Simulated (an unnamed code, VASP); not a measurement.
**One calculation of TaN, two programs**

```
CELL_PARAMETERS angstrom
3.12281 0.00000 0.00000
0.00000 3.12281 0.00000
0.00000 0.00000 21.85831
ATOMIC_POSITIONS crystal
Ta 0.00000 0.00000 0.27450
Ta 0.50000 0.50000 0.37160
Ta 0.00000 0.00000 0.48624
N 0.50000 0.50000 0.27450
N 0.00000 0.00000 0.37898
N 0.50000 0.50000 0.47327
```

Alike in both runs: task single point; functional PBE; k mesh 12 × 12 × 1; occupations methfessel-paxton of order 1, width 0.1 eV; no spin polarisation.

|  | VASP | unnamed code |
| --- | --- | --- |
| version | VASP 6.6.1 | unnamed code |
| potentials or method | VASP PAW PBE potentials, release 64 (Ta_pv, N) | scalar-relativistic, plane waves, PAW |
| plane-wave cutoff (eV) | 520 | 420 |
| valence electrons in the cell | 48 | 54 |

|  | VASP | unnamed code | unnamed code less VASP |
| --- | --- | --- | --- |
| gap on the k mesh at the Fermi level (eV) | none | none | - |
| rms of the force components (eV/Å) | 1.054 | 1.054 | +0.0002 |

A gap of «none» marks a metal or a gap that the smearing closes. VASP's potentials hold 48 valence electrons a cell and the unnamed code's 54, so a difference there can come from the potentials and not from the codes. The unnamed code's warnings: xc potential rough in thin density.

Neither program's run includes spin-orbit coupling.

Run times:

|  | VASP | unnamed code |
| --- | --- | --- |
| wall time | not given | 3.7 s |
| run on | 1 core | 4 threads |
| processor | Intel Xeon 8259CL | Intel Xeon Platinum 8488C (Sapphire Rapids) |
| launch command | `mpirun -np 1 vasp_std > vasp.out` | `dft run input.yaml --threads 4 --pin off --max-ram 10240MiB --backend cpu --events-out ev --progress --plain --runs-dir out` |

Each run was timed once on a shared host, so it is rough. A run may also have computed things that aren't shown. The unnamed code was a development build.
